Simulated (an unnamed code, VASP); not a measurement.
Al4GaRu2 in VASP and in the unnamed code

```
CELL_PARAMETERS angstrom
5.29895 0.00000 0.00000
-2.64947 4.58902 0.00000
0.00000 0.00000 4.53640
ATOMIC_POSITIONS crystal
Al 0.50000 0.00000 0.00000
Al 0.00000 0.50000 0.00000
Al 0.50000 0.50000 0.00000
Al 0.00000 0.00000 0.00000
Ga 0.00000 0.00000 0.50000
Ru 0.33333 0.66667 0.49433
Ru 0.66667 0.33333 0.50567
```

Alike in both runs: functional PBE; k mesh 4 × 4 × 3; occupations gaussian, width 0.2 eV; no spin polarisation.

The unnamed code relaxed the structure, and its values are those at the end. VASP's run is a single point on that final structure, the one shown.

```csv
,VASP,unnamed code
version,VASP 6.6.1,unnamed code
potentials or method,"VASP PAW PBE potentials, release 64 (Al, Ga_d, Ru_pv)","scalar-relativistic, plane waves, PAW"
plane-wave cutoff (eV),520,420
valence electrons in the cell,53,57
```

|  | VASP | unnamed code | unnamed code less VASP |
| --- | --- | --- | --- |
| gap on the k mesh at the Fermi level (eV) | none | none | - |
| pressure (GPa) | 0.3 | 0.3 | +0.01 |
| rms of the force components (eV/Å) | 0.011 | 0.011 | -0.0002 |

A gap of «none» marks a metal or a gap that the smearing closes. VASP's potentials hold 53 valence electrons a cell and the unnamed code's 57, so a difference there can come from the potentials and not from the codes.

The k mesh is coarse, so the values compare programs but aren't converged.

Time and hardware:

|  | VASP | unnamed code |
| --- | --- | --- |
| wall time | not given | 30 s |
| run on | 1 core | 1 thread |
| processor | virtual AMD Turin | Arm Neoverse V1 |
| launch command | `mpirun -np 1 vasp_std > vasp.out` | `dft run input.yaml --threads 1 --pin off --max-ram 2560MiB --backend cpu --events-out ev --progress --plain --runs-dir out` |

Each run was timed once on a shared host, so it is rough. The unnamed code's time covers its whole relaxation, of 8 steps. The unnamed code was a development build. These times show the scale of the cost.
